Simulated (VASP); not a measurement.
# Hf4Si4O15 (a cell with a defect) in VASP: a series of runs

Runs on Hf4Si4O15 (a cell with a defect). Level: PBE. Tasks: single point.

Program: VASP 6.6.1. These are calculated values, not measurements. Logs are shortened: lines on timing, memory, paths and dates and some standing lists are left out, and cuts for length are marked.

**1. The cell of the first run**

The cell holds a defect, 23 atoms: a = 6.647 Å, b = 6.647 Å, c = 6.015 Å, α = 90.00°, β = 90.00°, γ = 90.00°.

**2. Single point, PBE**

INCAR

```
SYSTEM = Hf4Si4O15
PREC = Accurate ; ENCUT = 520
EDIFF = 1E-6 ; ISMEAR = -1
SIGMA = 0.01 ; LREAL = .FALSE.
LASPH = .TRUE. ; NELM = 120
ALGO = Normal ; ISIF = 2
LWAVE = .FALSE. ; LCHARG = .FALSE.
GGA = PE ; NBANDS = 90
GGA_COMPAT = .FALSE.
```

KPOINTS

```
regular mesh
0
G
  1 1 1
  0 0 0
```

POSCAR

```
Hf4Si4O15
1.0
    6.6465279200      0.0000000000      0.0000000000
    0.0000000000      6.6465279200      0.0000000000
    0.0000000000      0.0000000000      6.0147349600
Hf Si O
4 4 15
Direct
   -0.0034716274      0.0012914436     -0.0017669894
    0.5088744956      0.5013301157      0.5221349296
   -0.0064517581      0.5012913447      0.2405593175
    0.4956811314      0.0013322168      0.7529844486
    0.0327373106      0.5013182881      0.7297791382
    0.4965800476      0.0013379408      0.2552135511
   -0.0043558195      0.0013213387      0.4976425283
    0.4916218635      0.5013421276      0.0115313721
   -0.0027210978      0.8130100028      0.3239233037
    0.4953388687      0.3153164252      0.8318951262
    0.6855669488      0.0013233602      0.0813518703
    0.3101772184      0.0013587139      0.0788626018
    0.8224965538      0.5013298944      0.5642235464
   -0.0027323278      0.1896566589      0.3239594352
    0.4952773129      0.6873729595      0.8319037108
    0.3068072960      0.5013173314      0.1890944629
    0.8070700461      0.0013034313      0.6722981147
    0.0074803707      0.6877615943      0.9155036394
    0.4950520410      0.1907791239      0.4296493668
    0.0074474782      0.3149328616      0.9155742897
    0.4950046773      0.8119127603      0.4296688225
    0.1855933216      0.0013490477      0.6695945698
    0.6826929279      0.5013865239      0.1773706974
```

Potentials or basis: VASP PAW PBE potentials, release 64 (Hf_pv, Si, O).

Started as:

```sh
$ cat potpaw_PBE.64/Hf_pv/POTCAR potpaw_PBE.64/Si/POTCAR potpaw_PBE.64/O/POTCAR > POTCAR
$ mpirun -np 1 vasp_gam > vasp.out
```

OUTCAR:

```text
SYSTEM = Hf4Si4O15
   PREC = Accurate
   ENCUT = 520
   EDIFF = 1E-6
   ISMEAR = -1
   LREAL = .FALSE.
   LASPH = .TRUE.
   NELM = 120
   ISIF = 2
   GGA = PE

 ion  position               nearest neighbor table
   1  0.997  0.001  0.998-  11 2.13  12 2.14  18 2.14  20 2.14   9 2.32  14 2.33  17 2.33  22 2.34
                             7 3.00   7 3.01   3 3.63   3 3.63   4 3.63   4 3.64
   2  0.509  0.501  0.522-  13 2.10  19 2.14  21 2.14  10 2.24  15 2.24  23 2.37  16 2.41   8 2.95
                             8 3.07   5 3.40   4 3.60   4 3.60   3 3.64   3 3.82
   3  0.994  0.501  0.241-  23 2.10  16 2.10  14 2.13   9 2.13  13 2.25  20 2.32  18 2.32   5 2.95
                             5 3.08   1 3.63   1 3.63   2 3.64   2 3.82
   4  0.496  0.001  0.753-  22 2.12  17 2.13  15 2.14  10 2.14  12 2.32  21 2.32  19 2.32  11 2.34
                             6 2.99   6 3.02   2 3.60   2 3.60   1 3.63   1 3.64
   5  0.033  0.501  0.730-  18 1.68  20 1.68  13 1.72   3 2.95   3 3.08   2 3.40
   6  0.497  0.001  0.255-  12 1.63  11 1.63  21 1.64  19 1.64   4 2.99   4 3.02
   7  0.996  0.001  0.498-  14 1.63   9 1.63  22 1.63  17 1.64   1 3.00   1 3.01
   8  0.492  0.501  0.012-  23 1.61  16 1.63  15 1.64  10 1.64   2 2.95   2 3.07
   9  0.997  0.813  0.324-   7 1.63   3 2.13   1 2.32
  10  0.495  0.315  0.832-   8 1.64   4 2.14   2 2.24
  11  0.686  0.001  0.081-   6 1.63   1 2.13   4 2.34
  12  0.310  0.001  0.079-   6 1.63   1 2.14   4 2.32
  13  0.822  0.501  0.564-   5 1.72   2 2.10   3 2.25
  14  0.997  0.190  0.324-   7 1.63   3 2.13   1 2.33
  15  0.495  0.687  0.832-   8 1.64   4 2.14   2 2.24
  16  0.307  0.501  0.189-   8 1.63   3 2.10   2 2.41
  17  0.807  0.001  0.672-   7 1.64   4 2.13   1 2.33
  18  0.007  0.688  0.916-   5 1.68   1 2.14   3 2.32
  19  0.495  0.191  0.430-   6 1.64   2 2.14   4 2.32
  20  0.007  0.315  0.916-   5 1.68   1 2.14   3 2.32
  21  0.495  0.812  0.430-   6 1.64   2 2.14   4 2.32
  22  0.186  0.001  0.670-   7 1.63   4 2.12   1 2.34
  23  0.683  0.501  0.177-   8 1.61   3 2.10   2 2.37

  LATTYP: Found a simple tetragonal cell.
 ALAT       =     6.6465279200
 C/A-ratio  =     0.9049439094

  Lattice vectors:

 A1 = (   6.6465279200,   0.0000000000,   0.0000000000)
 A2 = (   0.0000000000,   6.6465279200,   0.0000000000)
 A3 = (   0.0000000000,   0.0000000000,   6.0147349600)

Analysis of symmetry for initial positions (statically):
=====================================================================
 Subroutine PRICEL returns:
 Original cell was already a primitive cell.

 Routine SETGRP: Setting up the symmetry group for a
 simple tetragonal supercell.

 Subroutine GETGRP returns: Found  1 space group operations
 (whereof  1 operations were pure point group operations)
 out of a pool of 16 trial point group operations.

The static configuration has the point symmetry C_1 .

Analysis of symmetry for dynamics (positions and initial velocities):
=====================================================================
 Subroutine PRICEL returns:
 Original cell was already a primitive cell.

 Routine SETGRP: Setting up the symmetry group for a
 simple tetragonal supercell.

 Subroutine GETGRP returns: Found  1 space group operations
 (whereof  1 operations were pure point group operations)
 out of a pool of 16 trial point group operations.

The dynamic configuration has the point symmetry C_1 .

 Subroutine INISYM returns: Found  1 space group operations
 (whereof  1 operations are pure point group operations),
 and found     1 'primitive' translations

----------------------------------------------------------------------------------------

                                     Primitive cell

  volume of cell :     265.7089

  direct lattice vectors                    reciprocal lattice vectors
     6.646527920  0.000000000  0.000000000     0.150454495  0.000000000  0.000000000
     0.000000000  6.646527920  0.000000000     0.000000000  0.150454495  0.000000000
     0.000000000  0.000000000  6.014734960     0.000000000  0.000000000  0.166258365

  length of vectors
     6.646527920  6.646527920  6.014734960     0.150454495  0.150454495  0.166258365

  position of ions in fractional coordinates (direct lattice)
     0.996528373  0.001291444  0.998233011
     0.508874496  0.501330116  0.522134930
     0.993548242  0.501291345  0.240559318
     0.495681131  0.001332217  0.752984449
     0.032737311  0.501318288  0.729779138
     0.496580048  0.001337941  0.255213551
[... 15 lines left out ...]
     0.185593322  0.001349048  0.669594570
     0.682692928  0.501386524  0.177370697

  ion indices of the primitive-cell ions
   primitive index   ion index
                 1           1
                 2           2
                 3           3
                 4           4
                 5           5
                 6           6
[... 15 lines left out ...]
                22          22
                23          23

----------------------------------------------------------------------------------------

 KPOINTS: regular mesh

Automatic generation of k-mesh.
 Grid dimensions read from file:
 generate k-points for:    1    1    1

 Generating k-lattice:

  Cartesian coordinates                     Fractional coordinates (reciprocal lattice)
     0.150454495  0.000000000  0.000000000     1.000000000  0.000000000  0.000000000
     0.000000000  0.150454495  0.000000000     0.000000000  1.000000000  0.000000000
     0.000000000  0.000000000  0.166258365     0.000000000  0.000000000  1.000000000

  Length of vectors
     0.150454495  0.150454495  0.166258365

  Shift w.r.t. Gamma in fractional coordinates (k-lattice)
     0.000000000  0.000000000  0.000000000

 Subroutine IBZKPT returns following result:
 ===========================================

 Found      1 irreducible k-points:

 Following reciprocal coordinates:
            Coordinates               Weight
  0.000000  0.000000  0.000000      1.000000
   k-points           NKPTS =      1   k-points in BZ     NKDIM =      1   number of bands    NBANDS=     90
   number of dos      NEDOS =    301   number of ions     NIONS =     23
   total plane-waves  NPLWV = 120000
   dimension x,y,z NGX =    50 NGY =   50 NGZ =   48
   dimension x,y,z NGXF=   100 NGYF=  100 NGZF=   96
   ions per type =               4   4  15
   NGX,Y,Z   is equivalent  to a cutoff of  12.51, 12.51, 13.27 a.u.
   NGXF,Y,Z  is equivalent  to a cutoff of  25.01, 25.01, 26.53 a.u.
 SYSTEM =  Hf4Si4O15
   PREC   = accura    normal or accurate (medium, high low for compatibility)
   ISTART =      0    job   : 0-new  1-cont  2-samecut
   ICHARG =      2    charge: 1-file 2-atom 10-const
   ISPIN  =      1    spin polarized calculation?
   LNONCOLLINEAR =      F non collinear calculations
   LSORBIT =      F    spin-orbit coupling
   LASPH  =      T    aspherical Exc in radial PAW
   ENCUT  =  520.0 eV  38.22 Ry    6.18 a.u.  12.36 12.36 11.18*2*pi/ulx,y,z
   NELM   =    120;   NELMIN=  2; NELMDL= -5     # of ELM steps
   EDIFF  = 0.1E-05   stopping-criterion for ELM
   LREAL  =      F    real-space projection
   EDIFFG = 0.1E-04   stopping-criterion for IOM
   NSW    =      0    number of steps for IOM
   IBRION =     -1    ionic relax: 0-MD 1-quasi-New 2-CG
   NFREE  =      0    steps in history (QN), initial steepest desc. (CG)
   ISIF   =      2    stress and relaxation
   ISYM   =      2    0-nonsym 1-usesym 2-fastsym
   POTIM  = 0.5000    time-step for ionic-motion
   TEBEG  =    0.0;   TEEND  =   0.0 temperature during run
   PSTRESS=    0.0 pullay stress
   NELECT =     146.0000    total number of electrons
   NUPDOWN=      -1.0000    fix difference up-down
   EMIN   =  10.00;   EMAX   =-10.00  energy-range for DOS
   EFERMI =   0.00;   METHOD = LEGACY
   ISMEAR =    -1;   SIGMA  =   0.01  broadening in eV -4-tet -1-fermi 0-gaus
   EFERMI_NEDOS =   21; number of points for ismear=-14 and -15
   IALGO  =     38    algorithm
   IMIX   =      4    mixing-type and parameters
     AMIX     =   0.40;   BMIX     =  1.00
     AMIX_MAG =   1.60;   BMIX_MAG =  1.00
  volume/ion in A,a.u.               =      11.55        77.96
  Fermi-wavevector in a.u.,A,eV,Ry     =   1.340881  2.533899 24.462774  1.797963
  Thomas-Fermi vector in A             =   2.469159
   LORBIT       =      0    0 simple, 1 ext, 2 COOP (PROOUT), +10 PAW based schemes
   GGA     = PE    functional components
   LHFCALC =     F    Hartree Fock is set to
   AEXX    =    0.0000 exact exchange contribution
   IVDW    =     0    specifies the selected vdW correction
   LEPSILON=     F    determine dielectric tensor
   LRPA    =     F    only Hartree local field effects (RPA)
 non-spin polarized calculation
  energy-cutoff  :      520.00
  volume of cell :      265.71
 maximum number of plane-waves:      3592
 NGX is ok and might be reduce to    50
   NGX = 25   NGY = 25   NGZ = 23

 number of electron     146.0000003 magnetization

 Free energy of the ion-electron system (eV)
  ---------------------------------------------------
  ext. energy  EPLUGINS =         0.00000000
  ---------------------------------------------------
  free energy    TOTEN  =      -204.95896305 eV

  energy without entropy =     -204.95896305  energy(sigma->0) =     -204.95896305

 E-fermi :   4.2262     XC(G=0): -10.8082

 val. band max:        3.8746032475   @ k =   0.0000   0.0000   0.0000
 cond. band min:       7.9792706329   @ k =   0.0000   0.0000   0.0000
 fundamental gap:      4.1046673854
 Fermi energy:         4.2261919903

 k-point     1 :       0.0000    0.0000    0.0000
  band No.  band energies     occupation
      1     -26.9801      2.00000
      2     -26.9303      2.00000
      3     -26.9001      2.00000
      4     -26.8707      2.00000
      5     -26.7913      2.00000
      6     -26.7827      2.00000
[... 77 lines left out ...]
     84       9.3551      0.00000
     85       9.3803      0.00000
 [bands above 85 left out]

------------------------ aborting loop because EDIFF is reached ----------------------------------------

  FORCE on cell =-STRESS in cart. coord.  units (eV):
  Direction    XX          YY          ZZ          XY          YZ          ZX
  --------------------------------------------------------------------------------------
  -------------------------------------------------------------------------------------
  Total       -8.8495976    -10.8921183     -0.8698947     -0.0007506     -0.0023701      1.5867179
  in kB      -53.3614898    -65.6775240     -5.2453091     -0.0045258     -0.0142913      9.5676249
  external PRESSURE =     -41.4281076 kB  Pullay stress =       0.0000000 kB

 VOLUME and BASIS-vectors are now :
 -----------------------------------------------------------------------------
  energy-cutoff  :      520.00
  volume of cell :      265.71
      direct lattice vectors                 reciprocal lattice vectors
     6.646527920  0.000000000  0.000000000     0.150454495  0.000000000  0.000000000
     0.000000000  6.646527920  0.000000000     0.000000000  0.150454495  0.000000000
     0.000000000  0.000000000  6.014734960     0.000000000  0.000000000  0.166258365

 POSITION                                       TOTAL-FORCE (eV/Angst)
 -----------------------------------------------------------------------------------
      6.62345      0.00858      6.00411         0.001747      0.000792      0.007557
      3.38225      3.33210      3.14050         0.126828      0.000774      0.003957
      6.60365      3.33185      1.44690        -0.063360      0.001310     -0.030737
      3.29456      0.00885      4.52900        -0.004700      0.000313     -0.010244
      0.21759      3.33203      4.38943         0.029449      0.000198     -0.051770
      3.30053      0.00889      1.53504        -0.000845      0.000056      0.004959
[... 15 lines left out ...]
      1.23355      0.00897      4.02743         0.139786      0.000271      0.117169
      4.53754      3.33248      1.06684         0.165972     -0.000112      0.109559
 -----------------------------------------------------------------------------------
    total drift:                               -0.002192      0.002552      0.000612

  FREE ENERGIE OF THE ION-ELECTRON SYSTEM (eV)
  ---------------------------------------------------
  free  energy   TOTEN  =      -204.9589630501 eV

  energy  without entropy=     -204.9589630501  energy(sigma->0) =     -204.95896305
```

It took 35 s on 1 thread of Intel Xeon 8481C, shared host; peak memory 0.32 GiB.

Results:

```yaml
Free_energy: -204.9590 eV
Pressure: -4.1 GPa
Largest_force: 0.199 eV/Å
```

Forces on the atoms (eV/Å):
```
Hf   0.002  0.001  0.008
Hf   0.127  0.001  0.004
Hf  -0.063  0.001 -0.031
Hf  -0.005  0.000 -0.010
Si   0.029  0.000 -0.052
Si  -0.001  0.000  0.005
Si  -0.001  0.000  0.002
Si   0.008  0.000  0.001
O   -0.001 -0.135 -0.115
O   -0.002 -0.112 -0.135
O    0.142  0.000 -0.116
O   -0.131  0.000 -0.123
O   -0.114  0.000 -0.113
O   -0.001  0.134 -0.115
O   -0.002  0.111 -0.136
O   -0.162  0.001  0.097
O   -0.137  0.001  0.116
O   -0.004  0.133  0.122
O    0.006  0.125  0.122
O   -0.004 -0.135  0.121
O    0.007 -0.125  0.122
O    0.140  0.000  0.117
O    0.166  0.000  0.110
```

Stress tensor (GPa, compression positive):
```
-5.34  0.00  0.96
 0.00 -6.57  0.00
 0.96  0.00 -0.52
```

Caveat: the k points lie up to 1.04 Å⁻¹ apart, too coarse for converged energies, forces and pressures; spin-orbit coupling is left out, which moves the levels of the heavy elements.

**3. Single point, PBE**

INCAR: that of step 2 with these lines changed.

```diff
@@ -8,2 +8,2 @@
 GGA = PE ; NBANDS = 90
-GGA_COMPAT = .FALSE.
+NELECT = 144.0 ; GGA_COMPAT = .FALSE.
```

KPOINTS is that of step 2.

POSCAR

```
Hf4Si4O15
1.0
    6.6465279200      0.0000000000      0.0000000000
    0.0000000000      6.6465279200      0.0000000000
    0.0000000000      0.0000000000      6.0147349600
Hf Si O
4 4 15
Direct
    0.0212771242      0.0004185644     -0.0042873045
    0.5064167398      0.5003848686      0.5192719248
    0.0009009215      0.5004199245      0.2463177530
    0.5095946396      0.0003925358      0.7530567897
   -0.1150853512      0.5003982591      0.8284935302
    0.5182364449      0.0003770390      0.2529802244
    0.0088572561      0.0003994567      0.5022108239
    0.4633899138      0.5003812577     -0.0078969398
    0.0103830151      0.8021795837      0.3372203453
    0.4475175664      0.3179976110      0.8109908471
    0.6998229837      0.0003860662      0.0691001354
    0.3238647345      0.0003681621      0.0865314937
    0.8128979619      0.5003783991      0.5707217397
    0.0103661642      0.1985665322      0.3371322284
    0.4475499142      0.6827576826      0.8109762163
    0.3202104957      0.5003880282      0.2165787867
    0.8205291643      0.0004184139      0.6762444276
    0.0118108283      0.6877142555      0.9211993607
    0.5239908779      0.1955455564      0.4218834274
    0.0118364056      0.3130924936      0.9211488182
    0.5240184111      0.8052159059      0.4218998870
    0.1998860181      0.0004032180      0.6704553113
    0.7094824631      0.5003802045      0.0543014783
```

Potentials or basis: VASP PAW PBE potentials, release 64 (Hf_pv, Si, O).

Started as:

```sh
$ cat potpaw_PBE.64/Hf_pv/POTCAR potpaw_PBE.64/Si/POTCAR potpaw_PBE.64/O/POTCAR > POTCAR
$ mpirun -np 1 vasp_gam > vasp.out
```

It took 49 s on 1 thread of Intel Xeon 8481C, shared host; peak memory 0.32 GiB.

The run converged. Its results:

| Property | Result |
| --- | --- |
| Free energy | -213.9722 eV |
| Largest force | 0.209 eV/Å |

Forces on the atoms (eV/Å):
```
Hf   0.037  0.000 -0.052
Hf   0.059 -0.001  0.049
Hf   0.016 -0.001 -0.070
Hf  -0.053  0.000 -0.007
Si  -0.024  0.001  0.000
Si  -0.010  0.000  0.014
Si   0.007  0.001 -0.007
Si  -0.023  0.000  0.039
O   -0.003 -0.154 -0.098
O    0.055 -0.122 -0.143
O    0.118  0.000 -0.125
O   -0.158  0.000 -0.118
O   -0.108  0.000 -0.124
O   -0.003  0.154 -0.097
O    0.054  0.123 -0.143
O   -0.094  0.000  0.134
O   -0.151  0.000  0.117
O    0.025  0.172  0.114
O   -0.007  0.138  0.106
O    0.026 -0.173  0.115
O   -0.007 -0.138  0.105
O    0.148  0.000  0.126
O    0.095  0.000  0.066
```

Levels at points of the mesh, in eV from the Fermi level:
```csv
k point,band 69,band 70,band 71,band 72,band 73,band 74,band 75,band 76
"(0.00, 0.00, 0.00)",-0.67,-0.61,-0.51,-0.24,3.14,3.82,4.67,4.93
```

Caveat: the k points lie up to 1.04 Å⁻¹ apart, too coarse for converged energies, forces and pressures; the cell carries a net charge on a neutralising background, which shifts energy and pressure; the cell is charged against a uniform background, so pressure and absolute levels hang on convention; spin-orbit coupling is left out, which moves the levels of the heavy elements.
